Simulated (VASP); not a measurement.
# SnTe (F-43m) in VASP: single point with LDA

Aim: the single point of SnTe with LDA.

Everything below comes from runs of VASP 6.6.1. Logs are shortened: lines on timing, memory, paths and dates and some standing lists are left out, and cuts for length are marked.

## Step 1: The cell of the first run

It takes space group F-43m (No. 216, cubic). The conventional cell has a = 7.222 Å, b = 7.222 Å, c = 7.222 Å, α = 90.00°, β = 90.00°, γ = 90.00°. Within 4.1 Å of Sn (site symmetry -43m) lie 4 Te at 3.13 Å. Te (site symmetry -43m) has 4 Sn at 3.13 Å within 4.1 Å.

## Step 2: Single point, LDA

The input, INCAR:

```
SYSTEM = SnTe
PREC = Accurate
ENCUT = 500
EDIFF = 1E-6
ISMEAR = 0
SIGMA = 0.01
LREAL = .False.
LASPH = .True.
NELM = 120
ALGO = Normal
ISIF = 2
LWAVE = .False.
LCHARG = .False.
NBANDS = 17
GGA_COMPAT = .False.
```

The input, KPOINTS:

```
regular mesh
0
Gamma
  4 4 4
  0 0 0
```

The input, POSCAR:

```
SnTe
1.0
    5.1069320000      0.0000000000      0.0000000000
    2.5534660000      4.4227328474      0.0000000000
    2.5534660000      1.4742442825      4.1697925170
Sn Te
1 1
Direct
    0.0000000000      0.0000000000      0.0000000000
    0.7500000000      0.7500000000      0.7500000000
```

Potentials or basis: VASP PAW LDA potentials, release 64 (Sn_d, Te).

The run is started by

```sh
cat potpaw_LDA.64/Sn_d/POTCAR potpaw_LDA.64/Te/POTCAR > POTCAR
mpirun -np 1 vasp_std > vasp.out
```

OUTCAR:

```text
SYSTEM = SnTe
   PREC = Accurate
   ENCUT = 500
   EDIFF = 1E-6
   ISMEAR = 0
   LREAL = .False.
   LASPH = .True.
   NELM = 120
   ISIF = 2

 ion  position               nearest neighbor table
   1  0.000  0.000  0.000-   2 3.13   2 3.13   2 3.13   2 3.13
   2  0.750  0.750  0.750-   1 3.13   1 3.13   1 3.13   1 3.13

  LATTYP: Found a face centered cubic cell.
 ALAT       =     7.2222924965

  Lattice vectors:

 A1 = (   5.1069320000,   0.0000000000,   0.0000000000)
 A2 = (   2.5534660000,   4.4227328474,   0.0000000000)
 A3 = (   2.5534660000,   1.4742442825,   4.1697925170)

Analysis of symmetry for initial positions (statically):
=====================================================================
 Subroutine PRICEL returns:
 Original cell was already a primitive cell.

 Routine SETGRP: Setting up the symmetry group for a
 face centered cubic supercell.

 Subroutine GETGRP returns: Found 24 space group operations
 (whereof 24 operations were pure point group operations)
 out of a pool of 48 trial point group operations.

The static configuration has the point symmetry T_d .

Analysis of symmetry for dynamics (positions and initial velocities):
=====================================================================
 Subroutine PRICEL returns:
 Original cell was already a primitive cell.

 Routine SETGRP: Setting up the symmetry group for a
 face centered cubic supercell.

 Subroutine GETGRP returns: Found 24 space group operations
 (whereof 24 operations were pure point group operations)
 out of a pool of 48 trial point group operations.

The dynamic configuration has the point symmetry T_d .

 Subroutine INISYM returns: Found 24 space group operations
 (whereof 24 operations are pure point group operations),
 and found     1 'primitive' translations

----------------------------------------------------------------------------------------

                                     Primitive cell

  volume of cell :      94.1814

  direct lattice vectors                    reciprocal lattice vectors
     5.106932000  0.000000000  0.000000000     0.195812280 -0.113052273 -0.079940029
     2.553466000  4.422732847  0.000000000     0.000000000  0.226104545 -0.079940029
     2.553466000  1.474244282  4.169792517     0.000000000  0.000000000  0.239820086

  length of vectors
     5.106932000  5.106932000  5.106932000     0.239820086  0.239820086  0.239820086

  position of ions in fractional coordinates (direct lattice)
     0.000000000  0.000000000  0.000000000
     0.750000000  0.750000000  0.750000000

  ion indices of the primitive-cell ions
[... 58 lines left out ...]
   EDIFF  = 0.1E-05   stopping-criterion for ELM
   LREAL  =      F    real-space projection
   EDIFFG = 0.1E-04   stopping-criterion for IOM
   NSW    =      0    number of steps for IOM
   IBRION =     -1    ionic relax: 0-MD 1-quasi-New 2-CG
   NFREE  =      0    steps in history (QN), initial steepest desc. (CG)
   ISIF   =      2    stress and relaxation
   ISYM   =      2    0-nonsym 1-usesym 2-fastsym
   POTIM  = 0.5000    time-step for ionic-motion
   TEBEG  =    0.0;   TEEND  =   0.0 temperature during run
   PSTRESS=    0.0 pullay stress
   NELECT =      20.0000    total number of electrons
   NUPDOWN=      -1.0000    fix difference up-down
   EMIN   =  10.00;   EMAX   =-10.00  energy-range for DOS
   EFERMI =   0.00;   METHOD = LEGACY
   ISMEAR =     0;   SIGMA  =   0.01  broadening in eV -4-tet -1-fermi 0-gaus
   EFERMI_NEDOS =   21; number of points for ismear=-14 and -15
   IALGO  =     38    algorithm
   IMIX   =      4    mixing-type and parameters
     AMIX     =   0.40;   BMIX     =  1.00
     AMIX_MAG =   1.60;   BMIX_MAG =  1.00
  volume/ion in A,a.u.               =      47.09       317.78
  Fermi-wavevector in a.u.,A,eV,Ry     =   0.976704  1.845703 12.979294  0.953951
  Thomas-Fermi vector in A             =   2.107344
   LORBIT       =      0    0 simple, 1 ext, 2 COOP (PROOUT), +10 PAW based schemes
   GGA     = CA    functional components
   LHFCALC =     F    Hartree Fock is set to
   AEXX    =    0.0000 exact exchange contribution
   IVDW    =     0    specifies the selected vdW correction
   LEPSILON=     F    determine dielectric tensor
   LRPA    =     F    only Hartree local field effects (RPA)
 non-spin polarized calculation
 Gauss-broadening in eV      SIGMA  =   0.01
  energy-cutoff  :      500.00
  volume of cell :       94.18
 maximum number of plane-waves:      2421
 NGX is ok and might be reduce to    40
   NGX = 19   NGY = 19   NGZ = 19

 number of electron      19.9999999 magnetization

 Free energy of the ion-electron system (eV)
  ---------------------------------------------------
  ext. energy  EPLUGINS =         0.00000000
  ---------------------------------------------------
  free energy    TOTEN  =        -8.00551432 eV

  energy without entropy =       -8.00498780  energy(sigma->0) =       -8.00525106

 E-fermi :   2.9303     XC(G=0):  -7.8136

 val. band max:        2.9227975600   @ k =  -0.2500   0.5000   0.2500
 cond. band min:       2.9342798740   @ k =   0.5000   0.5000  -0.0000
 fundamental gap:      0.0114823140
 Fermi energy:         2.9303170441

 k-point     1 :       0.0000    0.0000    0.0000
  band No.  band energies     occupation
      1     -18.7865      2.00000
      2     -18.7865      2.00000
      3     -18.7865      2.00000
      4     -18.7760      2.00000
      5     -18.7760      2.00000
      6      -8.6595      2.00000
[... 137 lines left out ...]
      4     -18.7764      2.00000
      5     -18.7756      2.00000
      6      -7.9053      2.00000
[... 9 lines left out ...]
     16      10.7226      0.00000
     17      10.7469      0.00000

------------------------ aborting loop because EDIFF is reached ----------------------------------------

  FORCE on cell =-STRESS in cart. coord.  units (eV):
  Direction    XX          YY          ZZ          XY          YZ          ZX
  --------------------------------------------------------------------------------------
  -------------------------------------------------------------------------------------
  Total       -1.3889654     -1.3889654     -1.3889654      0.0000000     -0.0000000      0.0000000
  in kB      -23.6285348    -23.6285348    -23.6285348      0.0000000     -0.0000000      0.0000000
  external PRESSURE =     -23.6285348 kB  Pullay stress =       0.0000000 kB

 VOLUME and BASIS-vectors are now :
 -----------------------------------------------------------------------------
  energy-cutoff  :      500.00
  volume of cell :       94.18
      direct lattice vectors                 reciprocal lattice vectors
     5.106932000  0.000000000  0.000000000     0.195812280 -0.113052273 -0.079940029
     2.553466000  4.422732847  0.000000000     0.000000000  0.226104545 -0.079940029
     2.553466000  1.474244282  4.169792517     0.000000000  0.000000000  0.239820086

 POSITION                                       TOTAL-FORCE (eV/Angst)
 -----------------------------------------------------------------------------------
      0.00000      0.00000      0.00000        -0.000000      0.000000      0.000000
      7.66040      4.42273      3.12734         0.000000     -0.000000     -0.000000
 -----------------------------------------------------------------------------------
    total drift:                                0.000000      0.000000      0.000000

  FREE ENERGIE OF THE ION-ELECTRON SYSTEM (eV)
  ---------------------------------------------------
  free  energy   TOTEN  =        -8.0055143207 eV

  energy  without entropy=       -8.0049877982  energy(sigma->0) =       -8.00525106
```

OSZICAR:

```text
N       E                     dE             d eps       ncg     rms          rms(c)
DAV:   1     0.125712903599E+03    0.12571E+03   -0.90783E+03   273   0.114E+03
DAV:   2     0.448468222363E+01   -0.12123E+03   -0.11788E+03   281   0.300E+02
DAV:   3    -0.774537583037E+01   -0.12230E+02   -0.12136E+02   346   0.913E+01
DAV:   4    -0.814467372135E+01   -0.39930E+00   -0.39911E+00   325   0.176E+01
DAV:   5    -0.816329777766E+01   -0.18624E-01   -0.18624E-01   395   0.355E+00    0.427E+00
DAV:   6    -0.801576943188E+01    0.14753E+00   -0.38312E-01   355   0.293E+00    0.280E+00
DAV:   7    -0.800897963932E+01    0.67898E-02   -0.68138E-02   288   0.967E-01    0.139E+00
DAV:   8    -0.802081318381E+01   -0.11834E-01   -0.94804E-02   327   0.134E+00    0.619E-01
DAV:   9    -0.800586516351E+01    0.14948E-01   -0.37812E-02   325   0.899E-01    0.192E-01
DAV:  10    -0.800546649704E+01    0.39867E-03   -0.41729E-03   281   0.228E-01    0.719E-02
DAV:  11    -0.800551895640E+01   -0.52459E-04   -0.17769E-04   329   0.581E-02    0.549E-02
DAV:  12    -0.800557398389E+01   -0.55027E-04   -0.60848E-05   313   0.356E-02    0.732E-02
DAV:  13    -0.800552165244E+01    0.52331E-04   -0.21152E-04   274   0.428E-02    0.706E-02
DAV:  14    -0.800552029103E+01    0.13614E-05   -0.13472E-05   288   0.200E-02    0.359E-02
DAV:  15    -0.800551455334E+01    0.57377E-05   -0.72699E-06   275   0.954E-03    0.113E-02
DAV:  16    -0.800551432071E+01    0.23263E-06   -0.96279E-07   139   0.360E-03
   1 F= -.80055143E+01 E0= -.80052511E+01  d E =-.526523E-03
```

Wall time 8.1 s (1 thread of Intel Xeon 6975P-C (Granite Rapids), shared host); peak memory 0.19 GiB.

Results:

```
Free energy            : -8.0055 eV
Pressure               : -2.4 GPa
Band gap on the k mesh : 0.01 eV, indirect (least direct gap 0.73 eV)
```

Caveat: spin-orbit coupling is left out, which moves the levels of the heavy elements. A k mesh can miss the band edges.
